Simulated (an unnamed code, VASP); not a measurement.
## Two plane-wave programs on TaS2

File INCAR:

```
SYSTEM = TaS2
ALGO = Normal
DIPOL = 0.5 0.5 0.624
EDIFF = 1E-6
ENCUT = 400
GGA = PS
GGA_COMPAT = .False.
IDIPOL = 3
ISIF = 2
ISMEAR = 0
IVDW = 12
LASPH = .True.
LCHARG = .True.
LDIPOL = .True.
LELF = .True.
LREAL = .False.
LVACPOTAV = .True.
LVHAR = .True.
LWAVE = .False.
NBANDS = 18
NELM = 120
NELMDL = -8
PREC = Accurate
SIGMA = 0.04
```

KPOINTS

```
k-points
0
Gamma
  12 12 1
  0 0 0
```

The input POSCAR:

```
TaS2
1.0
    3.2742289467      0.0000000000      0.0000000000
   -1.6371144734      2.8355654456      0.0000000000
    0.0000000000      0.0000000000     24.6800000000
S Ta
2 1
Direct
    0.3333333333      0.6666666667      0.5609734012
    0.3333333333      0.6666666667      0.6875263921
    0.6666666667      0.3333333333      0.6241488211
```

Input for the unnamed code:

```yaml
crystal:
  lattice:
    - [3.2742289467, 0.0, 0.0]
    - [-1.6371144734, 2.8355654456, 0.0]
    - [0.0, 0.0, 24.68]
  atoms:
    - { symbol: S, position: [0.3333333333, 0.6666666667, 0.5609734012] }
    - { symbol: Ta, position: [0.6666666667, 0.3333333333, 0.6241488211] }
    - { symbol: S, position: [0.3333333333, 0.6666666667, 0.6875263921] }
basis:
  ecutwfc: 420
kpoints:
  mp_grid: { grid: [12, 12, 1] }
hamiltonian:
  xc: pbesol
  dispersion: d3bj
  pseudopotentials: { kind: paw, paw: { folder: soft_1 } }
scf:
  occupations: { method: gaussian, width: 0.04 }
  n_extra_bands: 7
  max_iter: 160
output:
  forces: true
  eigenvalues: true
  write_density: true
  write_potential: true
  elf: true
  volumetric_format: npy
efield:
  axis: 3
  dipole_correction: true
```

Alike in both runs: task single point; functional PBEsol; dispersion D3(BJ); k mesh 12 × 12 × 1; occupations gaussian, width 0.04 eV; no spin polarisation.

|  | VASP | unnamed code |
| --- | --- | --- |
| version | VASP 6.6.1 | unnamed code |
| potentials or method | VASP PAW PBE potentials, release 64 (S, Ta_pv), cutoff 400 eV | scalar-relativistic, plane waves, PAW |
| valence electrons in the cell | 23 | 25 |

|  | VASP | unnamed code | unnamed code less VASP |
| --- | --- | --- | --- |
| gap on the k mesh at the Fermi level (eV) | none | none | - |
| rms of the force components (eV/Å) | 0.030 | 0.026 | -0.0045 |

VASP's potentials were made for PBE, not for PBEsol, and the unnamed code warns of the same on its side. A gap of «none» marks a metal or a gap that the smearing closes. VASP's potentials hold 23 valence electrons a cell and the unnamed code's 25, so a difference there can come from the potentials and not from the codes. The unnamed code's warnings: xc potential rough in thin density.

Neither program's run includes spin-orbit coupling.

Run times:

- unnamed code: 7.1 s of wall time on 2 threads of an Intel Xeon Platinum 8259CL (Skylake/Cascade Lake), started by `dft run input.yaml --threads 2 --pin off --max-ram 5120MiB --backend cpu --events-out ev --progress --plain --runs-dir out`.

Each run was timed once on a shared host, so it is rough. A run may also have computed things that aren't shown. The unnamed code was a development build. These times show the scale of the cost.
